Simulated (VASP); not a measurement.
# Si6SnO16 (a cell with a defect) in VASP: single point with PBE

Aim: the single point of Si6SnO16 (a cell with a defect) with PBE.

All numbers are computed with VASP 6.6.1; they aren't measurements. Logs are shortened: lines on timing, memory, paths and dates and some standing lists are left out, and cuts for length are marked.

### 1 The cell of the first run

The cell holds a defect, 23 atoms: a = 8.726 Å, b = 8.726 Å, c = 7.186 Å, α = 65.69°, β = 65.69°, γ = 48.63°.

### 2 Single point, PBE

File INCAR:

```
SYSTEM = Si6SnO16
ALGO = Normal ; EDIFF = 1E-6
ENCUT = 520 ; GGA = PE
GGA_COMPAT = .False. ; ISIF = 2
ISMEAR = -1 ; LASPH = .True.
LCHARG = .False. ; LREAL = .False.
LWAVE = .False. ; NBANDS = 84
NELECT = 138.0 ; NELM = 120
PREC = Accurate ; SIGMA = 0.01
```

File KPOINTS:

```
Automatic mesh
0
Gamma
  1 1 1
  0.25 0.25 0.25
```

File POSCAR:

```
Si6SnO16
1.0
    0.0000000000      5.0813926900      7.0944098900
    5.0813926900      0.0000000000      7.0944098900
    5.0813926900      5.0813926900      0.0000000000
Si Sn O
6 1 16
Direct
    0.2541474465      0.2453406089      0.4757776403
    0.7152898804      0.7728953476      0.9453814187
    0.5597314037      0.1977235621      0.6373968978
    0.4307250943      0.8220959490      0.3833922653
    0.8897171526      0.3202116693      0.9061668809
   -0.0028685600      0.0011907602      0.3091973748
    0.1970122421      0.5976594906      0.0186703605
    0.0724377824      0.2965354008      0.6859009714
    0.5098240725      0.8816833472      0.1251477151
    0.4122896797      0.3428809523      0.8065029581
    1.0074697320      0.8252301263      0.2731894095
    0.4120833267      0.2853198508      0.4767029324
    0.9218032764      0.7266516594      0.9616711142
    0.1930026824      0.8944133423      0.4137272415
    0.7443068268      0.2692898094      0.9225728097
    0.0198552905      0.1692389430      0.1005016741
    0.6008616546      0.5914823362      0.4657825374
    0.3873518884      0.0045826126      0.4638303099
    0.7706380108      0.5634028955      0.9220957582
    0.3004294665      0.7535211955      0.8662310067
    0.7822529714      0.1502343112      0.4756073023
    0.1630844438      0.3961044192      0.2638851160
    0.6342728378      0.9538647487      0.7378535507
```

Potentials or basis: VASP PAW PBE potentials, release 64 (Si, Sn_d, O).

The run is started by

```console
> cat potpaw_PBE.64/Si/POTCAR potpaw_PBE.64/Sn_d/POTCAR potpaw_PBE.64/O/POTCAR > POTCAR
> mpirun -np 1 vasp_std > vasp.out
```

OUTCAR:

```text
SYSTEM = Si6SnO16
   EDIFF = 1E-6
   ENCUT = 520
   GGA = PE
   ISIF = 2
   ISMEAR = -1
   LASPH = .True.
   LREAL = .False.
   NELECT = 138.0
   NELM = 120
   PREC = Accurate

 ion  position               nearest neighbor table
   1  0.254  0.245  0.476-  18 1.62   8 1.63  22 1.63  12 1.63   3 3.05   7 3.39
   2  0.715  0.773  0.945-  13 1.61  19 1.62   9 1.62  23 1.63   4 3.09   3 3.09
   3  0.560  0.198  0.637-  10 1.60  23 1.66  21 1.66  12 1.67   1 3.05   2 3.09
   4  0.431  0.822  0.383-  17 1.55  14 1.66  18 1.67   9 1.68   2 3.09
   5  0.890  0.320  0.906-  15 1.55  19 1.67  16 1.67   8 1.69   6 3.03
   6  0.997  0.001  0.309-  11 1.60  14 1.65  16 1.66  21 1.69   5 3.03
   7  0.197  0.598  0.019-  20 1.86  22 2.00  13 2.01  10 2.39  11 2.49   1 3.39
   8  0.072  0.297  0.686-   1 1.63   5 1.69
   9  0.510  0.882  0.125-   2 1.62   4 1.68
  10  0.412  0.343  0.807-   3 1.60   7 2.39
  11  0.007  0.825  0.273-   6 1.60   7 2.49
  12  0.412  0.285  0.477-   1 1.63   3 1.67
  13  0.922  0.727  0.962-   2 1.61   7 2.01
  14  0.193  0.894  0.414-   6 1.65   4 1.66
  15  0.744  0.269  0.923-   5 1.55
  16  0.020  0.169  0.101-   6 1.66   5 1.67
  17  0.601  0.591  0.466-   4 1.55
  18  0.387  0.005  0.464-   1 1.62   4 1.67
  19  0.771  0.563  0.922-   2 1.62   5 1.67
  20  0.300  0.754  0.866-   7 1.86
  21  0.782  0.150  0.476-   3 1.66   6 1.69
  22  0.163  0.396  0.264-   1 1.63   7 2.00
  23  0.634  0.954  0.738-   2 1.63   3 1.66

  LATTYP: Found a body centered tetragonal cell.
 ALAT       =     7.1861744579
 C/A-ratio  =     1.9744608015

  Lattice vectors:

 A1 = (  -5.0813926900,   0.0000000000,   7.0944098900)
 A2 = (   5.0813926900,   0.0000000000,   7.0944098900)
 A3 = (   0.0000000000,   5.0813926900,  -7.0944098900)

Analysis of symmetry for initial positions (statically):
=====================================================================
 Subroutine PRICEL returns:
 Original cell was already a primitive cell.

 Routine SETGRP: Setting up the symmetry group for a
 body centered tetragonal supercell.

 Subroutine GETGRP returns: Found  1 space group operations
 (whereof  1 operations were pure point group operations)
 out of a pool of 16 trial point group operations.

The static configuration has the point symmetry C_1 .

Analysis of symmetry for dynamics (positions and initial velocities):
=====================================================================
 Subroutine PRICEL returns:
 Original cell was already a primitive cell.

 Routine SETGRP: Setting up the symmetry group for a
 body centered tetragonal supercell.

 Subroutine GETGRP returns: Found  1 space group operations
 (whereof  1 operations were pure point group operations)
 out of a pool of 16 trial point group operations.

The dynamic configuration has the point symmetry C_1 .

 Subroutine INISYM returns: Found  1 space group operations
 (whereof  1 operations are pure point group operations),
 and found     1 'primitive' translations

----------------------------------------------------------------------------------------

                                     Primitive cell

  volume of cell :     366.3632

  direct lattice vectors                    reciprocal lattice vectors
     0.000000000  5.081392690  7.094409890    -0.098398221  0.098398221  0.070478025
     5.081392690  0.000000000  7.094409890     0.098398221 -0.098398221  0.070478025
     5.081392690  5.081392690  0.000000000     0.098398221  0.098398221 -0.070478025

  length of vectors
     8.726465685  8.726465685  7.186174458     0.155985806  0.155985806  0.155985806

  position of ions in fractional coordinates (direct lattice)
     0.254147446  0.245340609  0.475777640
     0.715289880  0.772895348  0.945381419
     0.559731404  0.197723562  0.637396898
     0.430725094  0.822095949  0.383392265
     0.889717153  0.320211669  0.906166881
     0.997131440  0.001190760  0.309197375
[... 15 lines left out ...]
     0.163084444  0.396104419  0.263885116
     0.634272838  0.953864749  0.737853551

  ion indices of the primitive-cell ions
   primitive index   ion index
                 1           1
                 2           2
                 3           3
                 4           4
                 5           5
                 6           6
[... 15 lines left out ...]
                22          22
                23          23

----------------------------------------------------------------------------------------

 KPOINTS: Automatic mesh

Automatic generation of k-mesh.
 Grid dimensions read from file:
 generate k-points for:    1    1    1

 Generating k-lattice:

  Cartesian coordinates                     Fractional coordinates (reciprocal lattice)
    -0.098398221  0.098398221  0.070478025     1.000000000  0.000000000  0.000000000
     0.098398221 -0.098398221  0.070478025     0.000000000  1.000000000  0.000000000
     0.098398221  0.098398221 -0.070478025    -0.000000000 -0.000000000  1.000000000

  Length of vectors
     0.155985806  0.155985806  0.155985806

  Shift w.r.t. Gamma in fractional coordinates (k-lattice)
     0.250000000  0.250000000  0.250000000

 Subroutine IBZKPT returns following result:
 ===========================================

 Found      4 irreducible k-points:

 Following reciprocal coordinates:
            Coordinates               Weight
  0.250000  0.250000  0.250000      2.000000
  0.250000 -0.000000  0.000000      2.000000
 -0.000000 -0.000000 -0.250000      2.000000
 -0.000000  0.250000  0.000000      2.000000
   k-points           NKPTS =      4   k-points in BZ     NKDIM =      4   number of bands    NBANDS=     84
   number of dos      NEDOS =    301   number of ions     NIONS =     23
   total plane-waves  NPLWV = 264600
   dimension x,y,z NGX =    70 NGY =   70 NGZ =   54
   dimension x,y,z NGXF=   140 NGYF=  140 NGZF=  108
   ions per type =               6   1  16
   NGX,Y,Z   is equivalent  to a cutoff of  13.34, 13.34, 12.49 a.u.
   NGXF,Y,Z  is equivalent  to a cutoff of  26.67, 26.67, 24.98 a.u.
 SYSTEM =  Si6SnO16
   PREC   = accura    normal or accurate (medium, high low for compatibility)
   ISTART =      0    job   : 0-new  1-cont  2-samecut
   ICHARG =      2    charge: 1-file 2-atom 10-const
   ISPIN  =      1    spin polarized calculation?
   LNONCOLLINEAR =      F non collinear calculations
   LSORBIT =      F    spin-orbit coupling
   LASPH  =      T    aspherical Exc in radial PAW
   ENCUT  =  520.0 eV  38.22 Ry    6.18 a.u.  16.23 16.23 13.36*2*pi/ulx,y,z
   NELM   =    120;   NELMIN=  2; NELMDL= -5     # of ELM steps
   EDIFF  = 0.1E-05   stopping-criterion for ELM
   LREAL  =      F    real-space projection
   EDIFFG = 0.1E-04   stopping-criterion for IOM
   NSW    =      0    number of steps for IOM
   IBRION =     -1    ionic relax: 0-MD 1-quasi-New 2-CG
   NFREE  =      0    steps in history (QN), initial steepest desc. (CG)
   ISIF   =      2    stress and relaxation
   ISYM   =      2    0-nonsym 1-usesym 2-fastsym
   POTIM  = 0.5000    time-step for ionic-motion
   TEBEG  =    0.0;   TEEND  =   0.0 temperature during run
   PSTRESS=    0.0 pullay stress
   NELECT =     138.0000    total number of electrons
   NUPDOWN=      -1.0000    fix difference up-down
   EMIN   =  10.00;   EMAX   =-10.00  energy-range for DOS
   EFERMI =   0.00;   METHOD = LEGACY
   ISMEAR =    -1;   SIGMA  =   0.01  broadening in eV -4-tet -1-fermi 0-gaus
   EFERMI_NEDOS =   21; number of points for ismear=-14 and -15
   IALGO  =     38    algorithm
   IMIX   =      4    mixing-type and parameters
     AMIX     =   0.40;   BMIX     =  1.00
     AMIX_MAG =   1.60;   BMIX_MAG =  1.00
  volume/ion in A,a.u.               =      15.93       107.49
  Fermi-wavevector in a.u.,A,eV,Ry     =   1.182308  2.234238 19.018931  1.397852
  Thomas-Fermi vector in A             =   2.318565
   LORBIT       =      0    0 simple, 1 ext, 2 COOP (PROOUT), +10 PAW based schemes
   GGA     = PE    functional components
   LHFCALC =     F    Hartree Fock is set to
   AEXX    =    0.0000 exact exchange contribution
   IVDW    =     0    specifies the selected vdW correction
   LEPSILON=     F    determine dielectric tensor
   LRPA    =     F    only Hartree local field effects (RPA)
 non-spin polarized calculation
  energy-cutoff  :      520.00
  volume of cell :      366.36
 maximum number of plane-waves:      9873
 NGX is ok and might be reduce to    70
   NGX = 33   NGY = 33   NGZ = 27

 number of electron     137.9999992 magnetization

 Free energy of the ion-electron system (eV)
  ---------------------------------------------------
  ext. energy  EPLUGINS =         0.00000000
  ---------------------------------------------------
  free energy    TOTEN  =      -160.15939426 eV

  energy without entropy =     -160.15939426  energy(sigma->0) =     -160.15939426

 E-fermi :   1.5300     XC(G=0):  -8.4461

 val. band max:        1.2445971486   @ k =  -0.0000   0.2500   0.0000
 cond. band min:       3.2924077265   @ k =   0.2500  -0.0000   0.0000
 fundamental gap:      2.0478105778
 Fermi energy:         1.5300153341

 k-point     1 :       0.2500    0.2500    0.2500
  band No.  band energies     occupation
      1     -20.9118      2.00000
      2     -20.6040      2.00000
      3     -20.4143      2.00000
      4     -20.3699      2.00000
      5     -20.2014      2.00000
      6     -19.6399      2.00000
[... 73 lines left out ...]
     80       8.8618      0.00000
     81       8.9687      0.00000

 k-point     2 :       0.2500   -0.0000    0.0000
  band No.  band energies     occupation
      1     -20.9115      2.00000
      2     -20.6043      2.00000
      3     -20.4140      2.00000
      4     -20.3699      2.00000
      5     -20.2014      2.00000
      6     -19.6340      2.00000
[... 73 lines left out ...]
     80       8.7612      0.00000
     81       9.0297      0.00000

 k-point     3 :      -0.0000   -0.0000   -0.2500
  band No.  band energies     occupation
      1     -20.9112      2.00000
      2     -20.6039      2.00000
      3     -20.4144      2.00000
      4     -20.3700      2.00000
      5     -20.2014      2.00000
      6     -19.6329      2.00000
[... 73 lines left out ...]
     80       8.8512      0.00000
     81       8.9213      0.00000

 k-point     4 :      -0.0000    0.2500    0.0000
  band No.  band energies     occupation
      1     -20.9110      2.00000
      2     -20.6044      2.00000
      3     -20.4142      2.00000
      4     -20.3701      2.00000
      5     -20.2014      2.00000
      6     -19.6468      2.00000
[... 73 lines left out ...]
     80       8.7351      0.00000
     81       9.0205      0.00000
 [bands above 81 left out]

------------------------ aborting loop because EDIFF is reached ----------------------------------------

  FORCE on cell =-STRESS in cart. coord.  units (eV):
  Direction    XX          YY          ZZ          XY          YZ          ZX
  --------------------------------------------------------------------------------------
  -------------------------------------------------------------------------------------
  Total       11.3389273     29.7168313     24.3983584      2.5134013     -0.3498670      1.5709354
  in kB       49.5873344    129.9574832    106.6987666     10.9915927     -1.5300365      6.8700062
  external PRESSURE =      95.4145280 kB  Pullay stress =       0.0000000 kB

 VOLUME and BASIS-vectors are now :
 -----------------------------------------------------------------------------
  energy-cutoff  :      520.00
  volume of cell :      366.36
      direct lattice vectors                 reciprocal lattice vectors
     0.000000000  5.081392690  7.094409890    -0.098398221  0.098398221  0.070478025
     5.081392690  0.000000000  7.094409890     0.098398221 -0.098398221  0.070478025
     5.081392690  5.081392690  0.000000000     0.098398221  0.098398221 -0.070478025

 POSITION                                       TOTAL-FORCE (eV/Angst)
 -----------------------------------------------------------------------------------
      3.66429      3.70904      3.54357         0.027884      0.039990      0.011018
      8.73124      8.43852     10.55780        -0.022920     -0.044135     -0.021166
      4.24358      6.08308      5.37370        -0.032430     -0.013414      0.019593
      6.12556      4.13685      8.88803         0.074753     -0.083839      0.021077
      6.23171      9.12559      8.58373         0.012202      0.028583      0.163462
      1.57720      6.63797      7.08251         0.088064      0.043746      0.049388
[... 15 lines left out ...]
      3.35367      2.16960      3.96712        -0.018277     -0.003749     -0.022048
      8.59629      6.97231     11.26690        -0.009911     -0.009099      0.007598
 -----------------------------------------------------------------------------------
    total drift:                               -0.000262      0.000484      0.000473

  FREE ENERGIE OF THE ION-ELECTRON SYSTEM (eV)
  ---------------------------------------------------
  free  energy   TOTEN  =      -160.1593942647 eV

  energy  without entropy=     -160.1593942647  energy(sigma->0) =     -160.15939426
```

Run time: 4.4 min. Hardware: 1 thread of Intel Xeon 8481C, shared host; peak memory 0.63 GiB.

What came out:

| Item | Value |
| --- | --- |
| Free energy | -160.1594 eV |
| Largest force | 0.166 eV/Å |

Forces on the atoms (eV/Å):
```
Si   0.028  0.040  0.011
Si  -0.023 -0.044 -0.021
Si  -0.032 -0.013  0.020
Si   0.075 -0.084  0.021
Si   0.012  0.029  0.163
Si   0.088  0.044  0.049
Sn  -0.003  0.031 -0.041
O    0.008 -0.004 -0.018
O    0.047  0.035 -0.004
O    0.069 -0.006 -0.006
O   -0.061 -0.017 -0.062
O   -0.021 -0.019 -0.019
O   -0.019  0.004 -0.009
O    0.009 -0.010  0.036
O   -0.006 -0.071 -0.145
O    0.012 -0.001 -0.008
O   -0.095  0.115 -0.043
O   -0.001 -0.026 -0.038
O   -0.037  0.035  0.008
O    0.008 -0.032  0.142
O   -0.028  0.008 -0.020
O   -0.018 -0.004 -0.022
O   -0.010 -0.009  0.008
```

Levels at points of the mesh, in eV from the Fermi level:
```tsv
k point	band 67	band 68	band 69	band 70	band 71	band 72
(0.25, 0.25, 0.25)	-0.78	-0.52	-0.30	1.77	4.12	5.12
```

Caveat: the cell carries a net charge on a neutralising background, which shifts energy and pressure; the cell is charged against a uniform background, so pressure and absolute levels hang on convention; spin-orbit coupling is left out, which moves the levels of the heavy elements.
